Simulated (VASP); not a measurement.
# Ni in VASP: notebook

Runs on Ni. Level: r2SCAN. Tasks: single point.

All numbers are computed with VASP 6.6.1; they aren't measurements. Logs are shortened: lines on timing, memory, paths and dates and some standing lists are left out, and cuts for length are marked.

### Step 1. The cell of the first run

The structure is cubic, space group Fm-3m (No. 225). Conventional cell: a = 3.466 Å, b = 3.466 Å, c = 3.466 Å, α = 90.00°, β = 90.00°, γ = 90.00°. Ni (site symmetry m-3m) has 12 Ni at 2.45 Å within 3.2 Å.

### Step 2. Single point, r2SCAN

The input, POSCAR:

```
Ni
1.0
    0.0000000000      1.7330608651      1.7330608651
    1.7330608651      0.0000000000      1.7330608651
    1.7330608651      1.7330608651      0.0000000000
Ni
1
Direct
    0.0000000000      0.0000000000      0.0000000000
```

The input, INCAR.step1:

```
  PREC = Accurate
  ENCUT = 520
  ISMEAR = -1
  SIGMA = 0.6
  LREAL = F
  LASPH = T
  NELM = 100
  NBANDS = 11
  GGA = PE
  ALGO = Normal
  EDIFF = 1E-4
  LWAVE = T
  LCHARG = F
```

The input, INCAR.step2:

```
  PREC = Accurate
  ENCUT = 520
  EDIFF = 1E-7
  ISMEAR = -1
  SIGMA = 0.6
  LREAL = F
  LASPH = T
  NELM = 100
  ALGO = Normal
  ISIF = 2
  LWAVE = F
  LCHARG = F
  METAGGA = R2SCAN
  LMIXTAU = T
  NBANDS = 11
  ISTART = 1
```

The input, KPOINTS:

```
regular mesh
0
Gamma
  15 15 15
```

Potentials or basis: VASP PAW PBE potentials, release 64 (Ni).

Started as:

```
$ cat potpaw_PBE.64/Ni/POTCAR > POTCAR
$ cp INCAR.step1 INCAR
$ mpirun -np 1 vasp_std > vasp.out
$ cp INCAR.step2 INCAR
$ mpirun -np 1 vasp_std > vasp.out
```

OUTCAR:

```text
PREC = Accurate
   ENCUT = 520
   EDIFF = 1E-7
   ISMEAR = -1
   LREAL = F
   LASPH = T
   NELM = 100
   ISIF = 2
   METAGGA = R2SCAN
   ISTART = 1

 ion  position               nearest neighbor table
   1  0.000  0.000  0.000-

  LATTYP: Found a face centered cubic cell.
 ALAT       =     3.4661217302

  Lattice vectors:

 A1 = (   0.0000000000,   1.7330608651,   1.7330608651)
 A2 = (   1.7330608651,   0.0000000000,   1.7330608651)
 A3 = (   1.7330608651,   1.7330608651,   0.0000000000)

Analysis of symmetry for initial positions (statically):
=====================================================================
 Subroutine PRICEL returns:
 Original cell was already a primitive cell.

 Routine SETGRP: Setting up the symmetry group for a
 face centered cubic supercell.

 Subroutine GETGRP returns: Found 48 space group operations
 (whereof 48 operations were pure point group operations)
 out of a pool of 48 trial point group operations.

The static configuration has the point symmetry O_h .

Analysis of symmetry for dynamics (positions and initial velocities):
=====================================================================
 Subroutine PRICEL returns:
 Original cell was already a primitive cell.

 Routine SETGRP: Setting up the symmetry group for a
 face centered cubic supercell.

 Subroutine GETGRP returns: Found 48 space group operations
 (whereof 48 operations were pure point group operations)
 out of a pool of 48 trial point group operations.

The dynamic configuration has the point symmetry O_h .

 Subroutine INISYM returns: Found 48 space group operations
 (whereof 48 operations are pure point group operations),
 and found     1 'primitive' translations

----------------------------------------------------------------------------------------

                                     Primitive cell

  volume of cell :      10.4105

  direct lattice vectors                    reciprocal lattice vectors
     0.000000000  1.733060865  1.733060865    -0.288506890  0.288506890  0.288506890
     1.733060865  0.000000000  1.733060865     0.288506890 -0.288506890  0.288506890
     1.733060865  1.733060865  0.000000000     0.288506890  0.288506890 -0.288506890

  length of vectors
     2.450918180  2.450918180  2.450918180     0.499708591  0.499708591  0.499708591

  position of ions in fractional coordinates (direct lattice)
     0.000000000  0.000000000  0.000000000

  ion indices of the primitive-cell ions
   primitive index   ion index
                 1           1

----------------------------------------------------------------------------------------

 KPOINTS: regular mesh

Automatic generation of k-mesh.
 Grid dimensions read from file:
 generate k-points for:   15   15   15

 Generating k-lattice:

  Cartesian coordinates                     Fractional coordinates (reciprocal lattice)
    -0.019233793  0.019233793  0.019233793     0.066666667  0.000000000  0.000000000
     0.019233793 -0.019233793  0.019233793     0.000000000  0.066666667  0.000000000
     0.019233793  0.019233793 -0.019233793     0.000000000  0.000000000  0.066666667

  Length of vectors
     0.033313906  0.033313906  0.033313906

  Shift w.r.t. Gamma in fractional coordinates (k-lattice)
     0.000000000  0.000000000  0.000000000

 Subroutine IBZKPT returns following result:
 ===========================================

 Found    120 irreducible k-points:

 Following reciprocal coordinates:
            Coordinates               Weight
  0.000000  0.000000  0.000000      1.000000
  0.066667  0.000000  0.000000      8.000000
  0.133333  0.000000  0.000000      8.000000
  0.200000  0.000000  0.000000      8.000000
  0.266667  0.000000  0.000000      8.000000
  0.333333  0.000000  0.000000      8.000000
[... 16 lines left out ...]
  0.133333  0.133333  0.000000      6.000000
  0.200000  0.133333  0.000000     24.000000
 [... further k-points ...]
   k-points           NKPTS =    120   k-points in BZ     NKDIM =    120   number of bands    NBANDS=     11
   number of dos      NEDOS =    301   number of ions     NIONS =      1
   total plane-waves  NPLWV =   5832
   dimension x,y,z NGX =    18 NGY =   18 NGZ =   18
   dimension x,y,z NGXF=    36 NGYF=   36 NGZF=   36
   ions per type =               1
   NGX,Y,Z   is equivalent  to a cutoff of  12.21, 12.21, 12.21 a.u.
   NGXF,Y,Z  is equivalent  to a cutoff of  24.42, 24.42, 24.42 a.u.
 SYSTEM =  unknown system
   PREC   = accura    normal or accurate (medium, high low for compatibility)
   ISTART =      1    job   : 0-new  1-cont  2-samecut
   ICHARG =      0    charge: 1-file 2-atom 10-const
   ISPIN  =      1    spin polarized calculation?
   LNONCOLLINEAR =      F non collinear calculations
   LSORBIT =      F    spin-orbit coupling
   LASPH  =      T    aspherical Exc in radial PAW
   ENCUT  =  520.0 eV  38.22 Ry    6.18 a.u.   4.56  4.56  4.56*2*pi/ulx,y,z
   NELM   =    100;   NELMIN=  2; NELMDL=  0     # of ELM steps
   EDIFF  = 0.1E-06   stopping-criterion for ELM
   LREAL  =      F    real-space projection
   EDIFFG = 0.1E-05   stopping-criterion for IOM
   NSW    =      0    number of steps for IOM
   IBRION =     -1    ionic relax: 0-MD 1-quasi-New 2-CG
   NFREE  =      0    steps in history (QN), initial steepest desc. (CG)
   ISIF   =      2    stress and relaxation
   ISYM   =      2    0-nonsym 1-usesym 2-fastsym
   POTIM  = 0.5000    time-step for ionic-motion
   TEBEG  =    0.0;   TEEND  =   0.0 temperature during run
   PSTRESS=    0.0 pullay stress
   NELECT =      10.0000    total number of electrons
   NUPDOWN=      -1.0000    fix difference up-down
   EMIN   =  10.00;   EMAX   =-10.00  energy-range for DOS
   EFERMI =   0.00;   METHOD = LEGACY
   ISMEAR =    -1;   SIGMA  =   0.60  broadening in eV -4-tet -1-fermi 0-gaus
   EFERMI_NEDOS =   21; number of points for ismear=-14 and -15
   IALGO  =     38    algorithm
   IMIX   =      4    mixing-type and parameters
     AMIX     =   0.40;   BMIX     =  1.00
     AMIX_MAG =   1.60;   BMIX_MAG =  1.00
  volume/ion in A,a.u.               =      10.41        70.25
  Fermi-wavevector in a.u.,A,eV,Ry     =   1.615292  3.052459 35.499885  2.609168
  Thomas-Fermi vector in A             =   2.710063
   LORBIT       =      0    0 simple, 1 ext, 2 COOP (PROOUT), +10 PAW based schemes
   METAGGA = R2SCAN    functional components
   LHFCALC =     F    Hartree Fock is set to
   AEXX    =    0.0000 exact exchange contribution
   IVDW    =     0    specifies the selected vdW correction
   LEPSILON=     F    determine dielectric tensor
   LRPA    =     F    only Hartree local field effects (RPA)
 non-spin polarized calculation
  energy-cutoff  :      520.00
  volume of cell :       10.41
 maximum number of plane-waves:       295
   NGX =  9   NGY =  9   NGZ =  9

 number of electron       9.9999994 magnetization

 Free energy of the ion-electron system (eV)
  ---------------------------------------------------
  ext. energy  EPLUGINS =         0.00000000
  ---------------------------------------------------
  free energy    TOTEN  =       -12.67844200 eV

  energy without entropy =      -11.31590437  energy(sigma->0) =      -11.99717318

 E-fermi :  10.0917     XC(G=0): -14.6847

 val. band max:       10.0661545089   @ k =   0.4000   0.3333   0.0000
 cond. band min:      10.1165511893   @ k =   0.4000   0.2667   0.0000
 fundamental gap:      0.0503966804
 Fermi energy:        10.0917068501

 k-point     1 :       0.0000    0.0000    0.0000
  band No.  band energies     occupation
      1       0.1175      2.00000
      2       7.5531      1.97134
      3       7.5531      1.97134
      4       7.5531      1.97134
      5       8.7048      1.81965
      6       8.7048      1.81965
      7      34.7609      0.00000
      8      39.4462      0.00000
      9      39.4462      0.00000
     10      39.4464      0.00000
     11      42.3352      0.00000

 k-point     2 :       0.0667    0.0000    0.0000
  band No.  band energies     occupation
      1       0.3043      2.00000
      2       7.5000      1.97374
      3       7.5958      1.96926
      4       7.5958      1.96926
      5       8.6865      1.82459
      6       8.6865      1.82459
      7      34.1929      0.00000
      8      37.3000      0.00000
      9      38.9999      0.00000
     10      39.0000      0.00000
     11      42.9800      0.00000

 k-point     3 :       0.1333    0.0000    0.0000
  band No.  band energies     occupation
      1       0.8527      2.00000
      2       7.3617      1.97909
      3       7.6973      1.96370
      4       7.6973      1.96370
      5       8.6576      1.83215
      6       8.6576      1.83215
      7      31.5601      0.00000
      8      35.9950      0.00000
      9      38.2315      0.00000
     10      38.2316      0.00000
     11      43.5978      0.00000

 k-point     4 :       0.2000    0.0000    0.0000
  band No.  band energies     occupation
      1       1.7200      2.00000
      2       7.2012      1.98396
      3       7.7730      1.95891
      4       7.7731      1.95891
      5       8.6986      1.82134
      6       8.6986      1.82134
      7      28.0048      0.00000
      8      35.4372      0.00000
      9      37.5565      0.00000
     10      37.5566      0.00000
     11      43.7404      0.00000

 k-point     5 :       0.2667    0.0000    0.0000
  band No.  band energies     occupation
      1       2.8023      1.99999
      2       7.1368      1.98558
      3       7.7439      1.96082
      4       7.7440      1.96082
      5       8.8770      1.76670
      6       8.8770      1.76669
      7      24.4921      0.00000
      8      34.7926      0.00000
      9      37.0575      0.00000
     10      37.0576      0.00000
     11      42.5525      0.00000
[... 211 lines left out ...]
 k-point    21 :      -0.1333    0.0667    0.0000
  band No.  band energies     occupation
      1       1.2677      2.00000
      2       7.2448      1.98276
      3       7.7633      1.95956
      4       7.7802      1.95843
      5       8.5146      1.86534
      6       8.7915      1.79450
      7      30.4950      0.00000
      8      33.6180      0.00000
      9      37.9183      0.00000
     10      40.1651      0.00000
     11      41.7721      0.00000

 k-point    22 :      -0.0667    0.0667    0.0000
  band No.  band energies     occupation
      1       0.6116      2.00000
      2       7.4050      1.97754
      3       7.6583      1.96594
      4       7.6758      1.96495
      5       8.5988      1.84662
      6       8.7267      1.81358
      7      33.2671      0.00000
      8      35.2410      0.00000
      9      37.9677      0.00000
     10      40.1112      0.00000
     11      42.5002      0.00000

 k-point    23 :       0.1333    0.1333    0.0000
  band No.  band energies     occupation
      1       1.0929      2.00000
      2       7.1908      1.98423
      3       7.8353      1.95452
      4       7.8353      1.95452
      5       8.3908      1.88905
      6       8.8302      1.78228
      7      33.3370      0.00000
      8      34.9754      0.00000
      9      34.9755      0.00000
     10      35.9953      0.00000
     11      43.6537      0.00000

 k-point    24 :       0.2000    0.1333    0.0000
  band No.  band energies     occupation
      1       1.7285      2.00000
      2       7.0115      1.98828
      3       7.9242      1.94745
      4       7.9707      1.94334
      5       8.3366      1.89815
      6       8.9010      1.75832
      7      30.8602      0.00000
      8      33.7958      0.00000
      9      33.8920      0.00000
     10      36.4297      0.00000
     11      41.8581      0.00000

 [... further k-points ...]
[... 5 lines left out ...]
  --------------------------------------------------------------------------------------
  -------------------------------------------------------------------------------------
  Total        0.6681120      0.6681120      0.6681120      0.0000000      0.0000000      0.0000000
  in kB      102.8225659    102.8225659    102.8225659      0.0000000      0.0000000      0.0000000
  external PRESSURE =     102.8225659 kB  Pullay stress =       0.0000000 kB

 VOLUME and BASIS-vectors are now :
 -----------------------------------------------------------------------------
  energy-cutoff  :      520.00
  volume of cell :       10.41
      direct lattice vectors                 reciprocal lattice vectors
     0.000000000  1.733060865  1.733060865    -0.288506890  0.288506890  0.288506890
     1.733060865  0.000000000  1.733060865     0.288506890 -0.288506890  0.288506890
     1.733060865  1.733060865  0.000000000     0.288506890  0.288506890 -0.288506890

 POSITION                                       TOTAL-FORCE (eV/Angst)
 -----------------------------------------------------------------------------------
      0.00000      0.00000      0.00000        -0.000000     -0.000000     -0.000000
 -----------------------------------------------------------------------------------
    total drift:                                0.000000     -0.000000      0.000000

  FREE ENERGIE OF THE ION-ELECTRON SYSTEM (eV)
  ---------------------------------------------------
  free  energy   TOTEN  =       -12.6784419968 eV

  energy  without entropy=      -11.3159043730  energy(sigma->0) =      -11.99717318
```

Wall time 26 s (1 thread of Intel Xeon 6975P-C (Granite Rapids), shared host); peak memory 0.13 GiB.

Results:

- Free energy: -12.6784 eV
- Pressure: 10.3 GPa
- Band gap on the k mesh: zero (band 5 reaches 9.72 eV, above the bottom of band 6 at 8.66 eV)

Caveat: the PAW data sets were made with another functional, which shifts forces and pressure a little; the run has no spin polarisation.

### Step 3. Single point, r2SCAN

POSCAR is that of step 2.

The input, INCAR.step1:

```
ALGO     = Normal         # electronic algorithm
EDIFF    = 1E-4           # SCF threshold, eV
ENCUT    = 520            # plane-wave cutoff, eV
GGA      = PE             # functional
ISMEAR   = -1             # smearing method
LASPH    = True           # aspherical terms in the spheres
LCHARG   = False          # write CHGCAR
LREAL    = False          # projectors in reciprocal space
LWAVE    = True           # write WAVECAR
NBANDS   = 11             # bands
NELM     = 60             # most SCF steps
PREC     = Accurate       # precision mode
SIGMA    = 1.0            # smearing width, eV
```

The input, INCAR.step2:

```
ALGO     = Normal         # electronic algorithm
EDIFF    = 1E-6           # SCF threshold, eV
ENCUT    = 520            # plane-wave cutoff, eV
ISIF     = 2              # what is computed and relaxed
ISMEAR   = -1             # smearing method
ISTART   = 1            
LASPH    = True           # aspherical terms in the spheres
LCHARG   = False          # write CHGCAR
LMIXTAU  = True         
LREAL    = False          # projectors in reciprocal space
LWAVE    = False          # write WAVECAR
METAGGA  = R2SCAN         # meta-GGA
NBANDS   = 11             # bands
NELM     = 60             # most SCF steps
PREC     = Accurate       # precision mode
SIGMA    = 1.0            # smearing width, eV
```

The input, KPOINTS:

```
k-points
0
Gamma
  15 15 15
```

Potentials or basis: VASP PAW PBE potentials, release 64 (Ni).

Started as:

```
$ cat potpaw_PBE.64/Ni/POTCAR > POTCAR
$ cp INCAR.step1 INCAR
$ mpirun -np 1 vasp_std > vasp.out
$ cp INCAR.step2 INCAR
$ mpirun -np 1 vasp_std > vasp.out
```

Wall time 22 s (1 thread of Intel Xeon 6975P-C (Granite Rapids), shared host); peak memory 0.12 GiB.

Results (log left out):

```
Free energy            : -13.7609 eV
Pressure               : 22.5 GPa
Band gap on the k mesh : zero (band 5 reaches 9.65 eV, above the bottom of band 6 at 8.60 eV)
```

Levels at points of the mesh, in eV from the Fermi level:
```
           k point  band 2  band 3  band 4  band 5  band 6  band 7  band 8  band 9
(0.00, 0.00, 0.00)   -3.07   -3.07   -3.07   -1.91   -1.91   24.21   28.90   28.90
```

Caveat: the PAW data sets were made with another functional, which shifts forces and pressure a little; the run has no spin polarisation.

### Step 4. Single point, r2SCAN, collinear spin, ferromagnetic start

This run uses another cell than the first one: it holds 2 atoms, not 1.

The input, POSCAR:

```
Ni
1.0
    2.4578059482      0.0000000000      0.0000000000
    0.0000000000      2.4578059482      0.0000000000
    0.0000000000      0.0000000000      3.4806700991
Ni
2
Direct
    0.0000000000      0.0000000000      0.0000000000
    0.5000000000      0.5000000000      0.5000000000
```

The input, INCAR.step1:

```
  PREC = Accurate
  ENCUT = 520
  ISMEAR = -1
  SIGMA = 0.1
  LREAL = False
  LASPH = True
  NELM = 150
  ISPIN = 2
  MAGMOM = -0.805 -0.805
  LMAXMIX = 4
  NBANDS = 21
  GGA = PE
  ALGO = Normal
  EDIFF = 1E-4
  LWAVE = True
  LCHARG = False
```

The input, INCAR.step2:

```
  PREC = Accurate
  ENCUT = 520
  EDIFF = 1E-6
  ISMEAR = -1
  SIGMA = 0.1
  LREAL = False
  LASPH = True
  NELM = 150
  ALGO = Normal
  ISIF = 2
  LWAVE = False
  LCHARG = False
  ISPIN = 2
  MAGMOM = -0.805 -0.805
  LORBIT = 11
  LMAXMIX = 4
  METAGGA = R2SCAN
  LMIXTAU = True
  NBANDS = 21
  ISTART = 1
```

The input, KPOINTS:

```
Automatic mesh
0
Gamma
  7 7 5
```

Started as:

```
$ cat potpaw_PBE.64/Ni/POTCAR > POTCAR
$ cp INCAR.step1 INCAR
$ mpirun -np 1 vasp_std > vasp.out
$ cp INCAR.step2 INCAR
$ mpirun -np 1 vasp_std > vasp.out
```

It took 2.5 min on 1 thread of Intel Xeon 8259CL, shared host; peak memory 0.15 GiB.

Results (log left out):

```
Free energy                                           : -23.9332 eV
Pressure                                              : 0.9 GPa
Net moment                                            : -1.46 μB per cell
Site moments                                          : Ni -0.75 μB
Valence electrons inside the program's atomic spheres : Ni 9.41
```

Stress tensor (GPa, compression positive):
```
 1.39  0.00  0.00
 0.00  1.39  0.00
 0.00  0.00 -0.18
```

Levels at points of the mesh, in eV from the Fermi level:
Spin up:
| k point | band 8 | band 9 | band 10 | band 11 | band 12 | band 13 |
| --- | --- | --- | --- | --- | --- | --- |
| (0.00, 0.00, 0.00) | -0.90 | -0.14 | 0.56 | 0.56 | 2.24 | 9.99 |
Spin down:
```csv
k point,band 7,band 8,band 9,band 10,band 11,band 12,band 13,band 14,band 15,band 16
"(0.00, 0.00, 0.00)",-1.70,-1.67,-0.94,-0.94,-0.92,2.48,9.63,15.76,15.76,20.53
```

Caveat: the k points lie up to 0.37 Å⁻¹ apart; the PAW data sets were made with another functional, which shifts forces and pressure a little.

### Step 5. The runs side by side

```tsv
spin	cell	k mesh	smearing	gap on the mesh (eV)	pressure (GPa)
off	a = 2.451 Å, angles 60.0°, 1 atom	15 × 15 × 15	fermi-dirac 0.6 eV	none	10.3
off	a = 2.451 Å, angles 60.0°, 1 atom	15 × 15 × 15	fermi-dirac 1 eV	none	22.5
collinear, ferromagnetic start	a = 2.458, b = 2.458, c = 3.481 Å, 2 atoms	7 × 7 × 5	fermi-dirac 0.1 eV	none	0.9
```

Alike in all rows: task single point; level r2SCAN; potentials or basis VASP PAW PBE potentials, release 64 (Ni); cutoff (eV) 520.

Caveats: some runs use coarse meshes; the PAW data sets were made with another functional, which shifts forces and pressure a little.

Absolute energies hang on the potentials; compare differences alone.
